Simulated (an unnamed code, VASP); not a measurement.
**ZnS in VASP and in the unnamed code**

```
Zn S
1.0
     6.11721    0.00000    0.00000
     0.00000    6.11721    0.00000
     0.00000    0.00000    3.33946
Zn S
4 4
Direct
  0.66924 0.66924 0.50000
  0.16924 0.83076 0.25000
  0.33076 0.33076 0.00000
  0.83076 0.16924 0.75000
  0.83076 0.83076 0.00000
  0.33076 0.66924 0.75000
  0.16924 0.16924 0.50000
  0.66924 0.33076 0.25000
```

Alike in both runs: task relaxation of cell and atoms; functional PBE; k mesh 4 × 4 × 6; occupations gaussian, width 0.1 eV; no spin polarisation.

```csv
,VASP,unnamed code
version,VASP 6.6.1,unnamed code
potentials or method,"VASP PAW PBE potentials, release 64 (Zn, S)","scalar-relativistic, plane waves, PAW"
plane-wave cutoff (eV),600,420
valence electrons in the cell,72,72
```

|  | VASP | unnamed code | unnamed code less VASP |
| --- | --- | --- | --- |
| gap on the k mesh at the Fermi level, each at its own relaxed structure (eV) | 1.56 | 1.58 | +0.020 |
| relaxed volume (Å³/atom) | 19.91 | 19.85 | -0.059 |
| relaxed length of the cell vector where the two differ most in proportion (Å) | 3.650 | 3.643 | -0.0075 |

Noted on VASP's run: the volume moved by over 15 %.

Run times:

|  | VASP | unnamed code |
| --- | --- | --- |
| wall time | not given | 110 s |
| run on | 1 core | 1 thread |
| processor | Intel Xeon Platinum 8259CL (Skylake/Cascade Lake) | Arm Neoverse V1 |
| launch command | `mpirun -np 1 vasp_std > vasp.out` | `dft run input.yaml --threads 1 --pin off --max-ram 2560MiB --backend cpu --events-out ev --progress --plain --runs-dir out` |

Each time is that of a single run on a shared host, so it is rough. The unnamed code's time covers its whole relaxation, of 6 steps. The unnamed code was a development build. These times show the scale of the cost.
